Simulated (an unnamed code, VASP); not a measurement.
## C in VASP and in the unnamed code

```xyz
8
Lattice="2.4896 0.0000 0.0000 -1.2448 2.1561 0.0000 0.0000 0.0000 8.2143" Properties=species:S:1:pos:R:3 pbc="T T T"
C    -0.0285   -0.0855    0.7634
C     0.0285    0.0855    4.8705
C     0.0285    0.0855    3.3437
C    -0.0285   -0.0855    7.4509
C    -0.0236    1.3665    1.2777
C     1.2684    0.7895    5.3848
C     0.0236    1.5082    2.8295
C     1.2212    0.6479    6.9366
```

Change from the starting cell: mode 4 frozen in at -0.029 Å and mode 5 at -0.086 Å (largest displacements).

Alike in both runs: task single point; functional LDA; k mesh 12 × 12 × 4; occupations gaussian, width 0.05 eV; no spin polarisation.

```csv
,VASP,unnamed code
version,VASP 6.6.1,unnamed code
potentials or method,"VASP PAW LDA potentials, release 64 (C)","scalar-relativistic, plane waves, PAW"
plane-wave cutoff (eV),520,520
valence electrons in the cell,32,32
```

VASP gave:

| Property | Result |
| --- | --- |
| gap on the k mesh at the Fermi level (eV) | 4.58 |
| least direct gap on the mesh (eV) | 5.35 |
| pressure (GPa) | 1.7 |
| traceless stress, the component that is largest in VASP (GPa) | -0.55 |
| rms of the force components (eV/Å) | 0.328 |

Q: Which values does the unnamed code return?

A: gap on the k mesh at the Fermi level (eV): 4.59; least direct gap on the mesh (eV): 5.35; pressure (GPa): 0.0; traceless stress, the component that is largest in VASP (GPa): -0.56; rms of the force components (eV/Å): 0.329.

The unnamed code warns that its potentials were made for another functional, while VASP's fit it. LDA's correlation is that of Perdew and Zunger in VASP and of Perdew and Wang (1992) in the unnamed code. Atom by atom the forces differ by 0.005 eV/Å (rms over components).

Time and hardware:

|  | VASP | unnamed code |
| --- | --- | --- |
| wall time | not given | 45 s |
| run on | 1 core | 2 threads |
| processor | Intel Xeon 6975P-C (Granite Rapids) | Arm Neoverse N1 |
| launch command | `mpirun -np 1 vasp_std > vasp.out` | `dft run input.yaml --threads 2 --pin off --max-ram 4096MiB --backend cpu --events-out ev --progress --plain --runs-dir out` |

Each time is that of a single run on a shared host, so it is rough. A time includes anything else that the run computed. The unnamed code was a development build.
